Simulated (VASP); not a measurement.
# HfMg3 (Pm-3m) in VASP: a series of runs

Runs on HfMg3. Level: LDA. Tasks: single point.

Everything below comes from runs of VASP 6.6.1. Logs are shortened: lines on timing, memory, paths and dates and some standing lists are left out, and cuts for length are marked.

### Step 1. The cell of the first run

It takes space group Pm-3m (No. 221, cubic). Conventional cell: a = 4.342 Å, b = 4.342 Å, c = 4.342 Å, α = 90.00°, β = 90.00°, γ = 90.00°. Within 4.0 Å of Hf (site symmetry m-3m) lie 12 Mg at 3.07 Å. Within 4.0 Å of Mg (site symmetry 4/mmm) lie 4 Hf at 3.07 Å and 8 Mg at 3.07 Å.

### Step 2. Single point, LDA

INCAR reads:

```
SYSTEM = HfMg3
  PREC = Accurate
  ENCUT = 600
  EDIFF = 1E-6
  ISMEAR = 1
  SIGMA = 0.05
  LREAL = .FALSE.
  LASPH = .TRUE.
  NELM = 120
  ALGO = Normal
  ISIF = 2
  LWAVE = .FALSE.
  LCHARG = .FALSE.
  NBANDS = 16
  GGA_COMPAT = .FALSE.
```

KPOINTS reads:

```
regular mesh
0
G
  4 4 4
  0 0 0
```

POSCAR reads:

```
HfMg3
1.0
    4.3417696419      0.0000000000      0.0000000000
    0.0000000000      4.3417696419      0.0000000000
    0.0000000000      0.0000000000      4.3417696419
Hf Mg
1 3
Direct
    0.0000000000      0.0000000000      0.0000000000
    0.0000000000      0.5000000000      0.5000000000
    0.5000000000      0.0000000000      0.5000000000
    0.5000000000      0.5000000000      0.0000000000
```

Potentials or basis: VASP PAW LDA potentials, release 64 (Hf_pv, Mg).

Started as:

```bash
$ cat potpaw_LDA.64/Hf_pv/POTCAR potpaw_LDA.64/Mg/POTCAR > POTCAR
$ mpirun -np 1 vasp_std > vasp.out
```

OUTCAR:

```text
SYSTEM = HfMg3
   PREC = Accurate
   ENCUT = 600
   EDIFF = 1E-6
   ISMEAR = 1
   LREAL = .FALSE.
   LASPH = .TRUE.
   NELM = 120
   ISIF = 2

 ion  position               nearest neighbor table
   1  0.000  0.000  0.000-   2 3.07   3 3.07   4 3.07   2 3.07   3 3.07   2 3.07   4 3.07   2 3.07
                             3 3.07   4 3.07   3 3.07   4 3.07
   2  0.000  0.500  0.500-   1 3.07   3 3.07   4 3.07   1 3.07   4 3.07   1 3.07   3 3.07   1 3.07
                             3 3.07   4 3.07   4 3.07   3 3.07
   3  0.500  0.000  0.500-   1 3.07   2 3.07   4 3.07   1 3.07   4 3.07   2 3.07   4 3.07   4 3.07
                             1 3.07   2 3.07   1 3.07   2 3.07
   4  0.500  0.500  0.000-   1 3.07   2 3.07   3 3.07   2 3.07   3 3.07   1 3.07   3 3.07   3 3.07
                             1 3.07   2 3.07   2 3.07   1 3.07

  LATTYP: Found a simple cubic cell.
 ALAT       =     4.3417696419

  Lattice vectors:

 A1 = (   4.3417696419,   0.0000000000,   0.0000000000)
 A2 = (   0.0000000000,   4.3417696419,   0.0000000000)
 A3 = (   0.0000000000,   0.0000000000,   4.3417696419)

Analysis of symmetry for initial positions (statically):
=====================================================================
 Subroutine PRICEL returns:
 Original cell was already a primitive cell.

 Routine SETGRP: Setting up the symmetry group for a
 simple cubic supercell.

 Subroutine GETGRP returns: Found 48 space group operations
 (whereof 48 operations were pure point group operations)
 out of a pool of 48 trial point group operations.

The static configuration has the point symmetry O_h .

Analysis of symmetry for dynamics (positions and initial velocities):
=====================================================================
 Subroutine PRICEL returns:
 Original cell was already a primitive cell.

 Routine SETGRP: Setting up the symmetry group for a
 simple cubic supercell.

 Subroutine GETGRP returns: Found 48 space group operations
 (whereof 48 operations were pure point group operations)
 out of a pool of 48 trial point group operations.

The dynamic configuration has the point symmetry O_h .

 Subroutine INISYM returns: Found 48 space group operations
 (whereof 48 operations are pure point group operations),
 and found     1 'primitive' translations

----------------------------------------------------------------------------------------

                                     Primitive cell

  volume of cell :      81.8465

  direct lattice vectors                    reciprocal lattice vectors
     4.341769642  0.000000000  0.000000000     0.230320833  0.000000000  0.000000000
     0.000000000  4.341769642  0.000000000     0.000000000  0.230320833  0.000000000
     0.000000000  0.000000000  4.341769642     0.000000000  0.000000000  0.230320833

  length of vectors
     4.341769642  4.341769642  4.341769642     0.230320833  0.230320833  0.230320833

  position of ions in fractional coordinates (direct lattice)
     0.000000000  0.000000000  0.000000000
     0.000000000  0.500000000  0.500000000
     0.500000000  0.000000000  0.500000000
     0.500000000  0.500000000  0.000000000

  ion indices of the primitive-cell ions
   primitive index   ion index
                 1           1
                 2           2
                 3           3
                 4           4

----------------------------------------------------------------------------------------

 KPOINTS: regular mesh

Automatic generation of k-mesh.
 Grid dimensions read from file:
 generate k-points for:    4    4    4

 Generating k-lattice:

  Cartesian coordinates                     Fractional coordinates (reciprocal lattice)
     0.057580208  0.000000000  0.000000000     0.250000000  0.000000000  0.000000000
     0.000000000  0.057580208  0.000000000     0.000000000  0.250000000  0.000000000
     0.000000000  0.000000000  0.057580208     0.000000000  0.000000000  0.250000000

  Length of vectors
     0.057580208  0.057580208  0.057580208

  Shift w.r.t. Gamma in fractional coordinates (k-lattice)
     0.000000000  0.000000000  0.000000000

 Subroutine IBZKPT returns following result:
 ===========================================

 Found     10 irreducible k-points:

 Following reciprocal coordinates:
            Coordinates               Weight
  0.000000  0.000000  0.000000      1.000000
  0.250000  0.000000  0.000000      6.000000
  0.500000  0.000000  0.000000      3.000000
  0.250000  0.250000  0.000000     12.000000
  0.500000  0.250000  0.000000     12.000000
  0.500000  0.500000  0.000000      3.000000
  0.250000  0.250000  0.250000      8.000000
  0.500000  0.250000  0.250000     12.000000
  0.500000  0.500000  0.250000      6.000000
  0.500000  0.500000  0.500000      1.000000
   k-points           NKPTS =     10   k-points in BZ     NKDIM =     10   number of bands    NBANDS=     16
   number of dos      NEDOS =    301   number of ions     NIONS =      4
   total plane-waves  NPLWV =  46656
   dimension x,y,z NGX =    36 NGY =   36 NGZ =   36
   dimension x,y,z NGXF=    72 NGYF=   72 NGZF=   72
   ions per type =               1   3
   NGX,Y,Z   is equivalent  to a cutoff of  13.78, 13.78, 13.78 a.u.
   NGXF,Y,Z  is equivalent  to a cutoff of  27.57, 27.57, 27.57 a.u.
 SYSTEM =  HfMg3
   PREC   = accura    normal or accurate (medium, high low for compatibility)
   ISTART =      0    job   : 0-new  1-cont  2-samecut
   ICHARG =      2    charge: 1-file 2-atom 10-const
   ISPIN  =      1    spin polarized calculation?
   LNONCOLLINEAR =      F non collinear calculations
   LSORBIT =      F    spin-orbit coupling
   LASPH  =      T    aspherical Exc in radial PAW
   ENCUT  =  600.0 eV  44.10 Ry    6.64 a.u.   8.67  8.67  8.67*2*pi/ulx,y,z
   NELM   =    120;   NELMIN=  2; NELMDL= -5     # of ELM steps
   EDIFF  = 0.1E-05   stopping-criterion for ELM
   LREAL  =      F    real-space projection
   EDIFFG = 0.1E-04   stopping-criterion for IOM
   NSW    =      0    number of steps for IOM
   IBRION =     -1    ionic relax: 0-MD 1-quasi-New 2-CG
   NFREE  =      0    steps in history (QN), initial steepest desc. (CG)
   ISIF   =      2    stress and relaxation
   ISYM   =      2    0-nonsym 1-usesym 2-fastsym
   POTIM  = 0.5000    time-step for ionic-motion
   TEBEG  =    0.0;   TEEND  =   0.0 temperature during run
   PSTRESS=    0.0 pullay stress
   NELECT =      16.0000    total number of electrons
   NUPDOWN=      -1.0000    fix difference up-down
   EMIN   =  10.00;   EMAX   =-10.00  energy-range for DOS
   EFERMI =   0.00;   METHOD = LEGACY
   ISMEAR =     1;   SIGMA  =   0.05  broadening in eV -4-tet -1-fermi 0-gaus
   EFERMI_NEDOS =   21; number of points for ismear=-14 and -15
   IALGO  =     38    algorithm
   IMIX   =      4    mixing-type and parameters
     AMIX     =   0.40;   BMIX     =  1.00
     AMIX_MAG =   1.60;   BMIX_MAG =  1.00
  volume/ion in A,a.u.               =      20.46       138.08
  Fermi-wavevector in a.u.,A,eV,Ry     =   0.950126  1.795479 12.282525  0.902740
  Thomas-Fermi vector in A             =   2.078474
   LORBIT       =      0    0 simple, 1 ext, 2 COOP (PROOUT), +10 PAW based schemes
   GGA     = CA    functional components
   LHFCALC =     F    Hartree Fock is set to
   AEXX    =    0.0000 exact exchange contribution
   IVDW    =     0    specifies the selected vdW correction
   LEPSILON=     F    determine dielectric tensor
   LRPA    =     F    only Hartree local field effects (RPA)
 non-spin polarized calculation
 Methfessel and Paxton  Order N= 1 SIGMA  =   0.05
  energy-cutoff  :      600.00
  volume of cell :       81.85
 maximum number of plane-waves:      2800
 NGX is ok and might be reduce to    36

 number of electron      16.0000001 magnetization

 Free energy of the ion-electron system (eV)
  ---------------------------------------------------
  ext. energy  EPLUGINS =         0.00000000
  ---------------------------------------------------
  free energy    TOTEN  =       -15.59251091 eV

  energy without entropy =      -15.59566634  energy(sigma->0) =      -15.59356272

 E-fermi :   3.2197     XC(G=0):  -9.8148

 val. band max:        3.1902489607   @ k =   0.5000   0.5000   0.5000
 cond. band min:       3.2795236947   @ k =   0.2500   0.0000   0.0000
 fundamental gap:      0.0892747341
 Fermi energy:         3.2197302268

 k-point     1 :       0.0000    0.0000    0.0000
  band No.  band energies     occupation
      1     -27.3305      2.00000
      2     -27.3305      2.00000
      3     -27.3305      2.00000
      4      -3.8276      2.00000
      5       2.0045      2.00000
      6       2.0045      2.00000
[... 8 lines left out ...]
     15      10.5999      0.00000
     16      10.7167      0.00000

 k-point     2 :       0.2500    0.0000    0.0000
  band No.  band energies     occupation
      1     -27.3383      2.00000
      2     -27.3301      2.00000
      3     -27.3301      2.00000
      4      -3.2709      2.00000
      5       0.6019      2.00000
      6       2.2312      2.00000
[... 8 lines left out ...]
     15      10.0942      0.00000
     16      10.0943      0.00000

 k-point     3 :       0.5000    0.0000    0.0000
  band No.  band energies     occupation
      1     -27.3460      2.00000
      2     -27.3297      2.00000
      3     -27.3297      2.00000
      4      -1.8545      2.00000
      5      -1.5160      2.00000
      6       2.5027      2.00000
[... 8 lines left out ...]
     15       8.9265      0.00000
     16       8.9265      0.00000
[... 96 lines left out ...]
 k-point     9 :       0.5000    0.5000    0.2500
  band No.  band energies     occupation
      1     -27.3434      2.00000
      2     -27.3434      2.00000
      3     -27.3357      2.00000
      4      -0.0699      2.00000
      5       0.7797      2.00000
      6       0.7797      2.00000
[... 8 lines left out ...]
     15       8.7469      0.00000
     16       8.7469      0.00000

 k-point    10 :       0.5000    0.5000    0.5000
  band No.  band energies     occupation
      1     -27.3426      2.00000
      2     -27.3426      2.00000
      3     -27.3426      2.00000
      4       0.9575      2.00000
      5       0.9575      2.00000
      6       0.9575      2.00000
[... 8 lines left out ...]
     15       8.5893      0.00000
     16       8.5893      0.00000

------------------------ aborting loop because EDIFF is reached ----------------------------------------

  FORCE on cell =-STRESS in cart. coord.  units (eV):
  Direction    XX          YY          ZZ          XY          YZ          ZX
  --------------------------------------------------------------------------------------
  -------------------------------------------------------------------------------------
  Total       -0.1465813     -0.1465813     -0.1465813      0.0000000      0.0000000     -0.0000000
  in kB       -2.8693849     -2.8693849     -2.8693849      0.0000000      0.0000000     -0.0000000
  external PRESSURE =      -2.8693849 kB  Pullay stress =       0.0000000 kB

 VOLUME and BASIS-vectors are now :
 -----------------------------------------------------------------------------
  energy-cutoff  :      600.00
  volume of cell :       81.85
      direct lattice vectors                 reciprocal lattice vectors
     4.341769642  0.000000000  0.000000000     0.230320833  0.000000000  0.000000000
     0.000000000  4.341769642  0.000000000     0.000000000  0.230320833  0.000000000
     0.000000000  0.000000000  4.341769642     0.000000000  0.000000000  0.230320833

 POSITION                                       TOTAL-FORCE (eV/Angst)
 -----------------------------------------------------------------------------------
      0.00000      0.00000      0.00000         0.000000      0.000000      0.000000
      0.00000      2.17088      2.17088         0.000000      0.000000      0.000000
      2.17088      0.00000      2.17088         0.000000      0.000000      0.000000
      2.17088      2.17088      0.00000         0.000000      0.000000      0.000000
 -----------------------------------------------------------------------------------
    total drift:                                0.000000     -0.000000     -0.000000

  FREE ENERGIE OF THE ION-ELECTRON SYSTEM (eV)
  ---------------------------------------------------
  free  energy   TOTEN  =       -15.5925109058 eV

  energy  without entropy=      -15.5956663429  energy(sigma->0) =      -15.59356272
```

Run time: 16 s. Hardware: 1 thread of Intel Xeon 8481C, shared host; peak memory 0.18 GiB.

What came out:

| Item | Value |
| --- | --- |
| Free energy | -15.5925 eV |
| Pressure | -0.3 GPa |
| Band gap on the k mesh | zero (bands 8 and 9 overlap by 1.39 eV) |

Caveat: the k points lie up to 0.36 Å⁻¹ apart, too coarse for converged energies and pressures of a metal; spin-orbit coupling is left out, which moves the levels of the heavy elements.

### Step 3. Single point, LDA

This run uses another cell than the first one, of 26.79 Å³/atom.

INCAR reads:

```
ALGO = Normal
EDIFF = 1E-6
ENCUT = 600
GGA = CA
GGA_COMPAT = F
ISIF = 2
ISMEAR = 1
LASPH = T
LCHARG = F
LREAL = F
LWAVE = F
NBANDS = 16
NELM = 120
PREC = Accurate
SIGMA = 0.05
```

KPOINTS reads:

```
k-points
0
Gamma
  4 4 4
```

POSCAR reads:

```
HfMg3
1.0
    4.7500386186      0.0000000000      0.0000000000
    0.0000000000      4.7500386186      0.0000000000
    0.0000000000      0.0000000000      4.7500386186
Hf Mg
1 3
Direct
    0.0000000000      0.0000000000      0.0000000000
    0.5000000000      0.0000000000      0.0000000000
    0.0000000000      0.0000000000      0.5000000000
    0.0000000000      0.5000000000      0.0000000000
```

Potentials or basis: VASP PAW LDA potentials, release 64 (Hf_pv, Mg).

Started as:

```bash
$ cat potpaw_LDA.64/Hf_pv/POTCAR potpaw_LDA.64/Mg/POTCAR > POTCAR
$ mpirun -np 1 vasp_std > vasp.out
```

Wall time 11 s (1 thread of Intel Xeon 8481C, shared host); peak memory 0.2 GiB.

It converged, with:

```
Free energy            : -6.2494 eV
Pressure               : 20.0 GPa
Band gap on the k mesh : zero (bands 8 and 9 overlap by 0.92 eV)
```

Levels at points of the mesh, in eV from the Fermi level:
```tsv
k point	band 6	band 7	band 8	band 9	band 10	band 11
(0.00, 0.00, 0.00)	-1.30	0.61	0.61	0.61	1.46	1.46
(0.50, 0.00, 0.00)	-1.04	-0.12	-0.12	0.33	0.69	2.48
(0.50, 0.50, 0.00)	-1.44	-1.44	0.03	0.04	0.04	0.71
(0.50, 0.50, 0.50)	-1.25	-1.25	-0.32	-0.32	-0.32	0.77
```

Caveat: the cell stands under pressure; spin-orbit coupling is left out, which moves the levels of the heavy elements.

### Step 4. Single point, LDA

This run uses another cell than the first one, of 18.57 Å³/atom.

INCAR reads:

```
  ALGO = Normal
  EDIFF = 1E-6
  ENCUT = 600
  GGA_COMPAT = False
  ISIF = 2
  ISMEAR = 1
  LASPH = True
  LCHARG = True
  LELF = True
  LREAL = False
  LVHAR = True
  LWAVE = False
  NBANDS = 16
  NELM = 120
  PREC = Accurate
  SIGMA = 0.05
```

KPOINTS is that of step 3.

POSCAR reads:

```
HfMg3
1.0
    4.2033886483      0.0000000000      0.0000000000
    0.0000000000      4.2033886483      0.0000000000
    0.0000000000      0.0000000000      4.2033886483
Hf Mg
1 3
Direct
    0.0000000000      0.0000000000      0.0000000000
    0.5000000000      0.0000000000      0.0000000000
    0.0000000000      0.0000000000      0.5000000000
    0.0000000000      0.5000000000      0.0000000000
```

Started as:

```bash
$ cat potpaw_LDA.64/Hf_pv/POTCAR potpaw_LDA.64/Mg/POTCAR > POTCAR
$ mpirun -np 1 vasp_std > vasp.out
```

Run time: 12 s. Hardware: 1 thread of Intel Xeon 8481C, shared host; peak memory 0.17 GiB.

The run converged. Its results:

```yaml
Free_energy: 1.0906 eV
Pressure: 59.4 GPa
Band_gap_on_the_k_mesh: zero (bands 8 and 9 overlap by 1.28 eV)
```

Levels at points of the mesh, in eV from the Fermi level:
```tsv
k point	band 4	band 5	band 6	band 7	band 8	band 9	band 10	band 11	band 12	band 13
(0.00, 0.00, 0.00)	-6.09	-1.01	-1.01	0.32	0.32	0.32	2.44	2.44	2.44	5.47
(0.50, 0.00, 0.00)	-4.49	-2.76	-0.52	-0.52	-0.51	0.46	1.25	4.07	4.07	4.10
(0.50, 0.50, 0.00)	-2.69	-2.49	-1.15	-1.15	-0.26	-0.26	1.03	1.65	5.32	6.26
(0.50, 0.50, 0.50)	-1.97	-1.97	-1.97	-0.25	1.02	1.02	1.02	1.77	1.77	2.84
```

Caveat: the k points lie up to 0.37 Å⁻¹ apart, too coarse for converged energies and pressures of a metal; spin-orbit coupling is left out, which moves the levels of the heavy elements.

### Step 5. Overview

| cell | gap on the mesh (eV) | pressure (GPa) |
| --- | --- | --- |
| a = 4.342 Å, 4 atoms, atomic positions A | none | -0.3 |
| a = 4.750 Å, 4 atoms, atomic positions B | none | 20.0 |
| a = 4.203 Å, 4 atoms, atomic positions B | none | 59.4 |

Alike in all rows: task single point; level LDA; potentials or basis VASP PAW LDA potentials, release 64 (Hf_pv, Mg); no spin polarisation; k mesh 4 × 4 × 4; cutoff (eV) 600; smearing methfessel-paxton 0.05 eV.

Caveats: some runs use coarse meshes; spin-orbit coupling is left out, which moves the levels of the heavy elements; the cell stands under pressure (at least some runs).

Total energies depend on the potentials used, so only differences within one code and one set of settings carry meaning.

The gap in the log of VASP goes by the Fermi energy; the results here count the filled bands.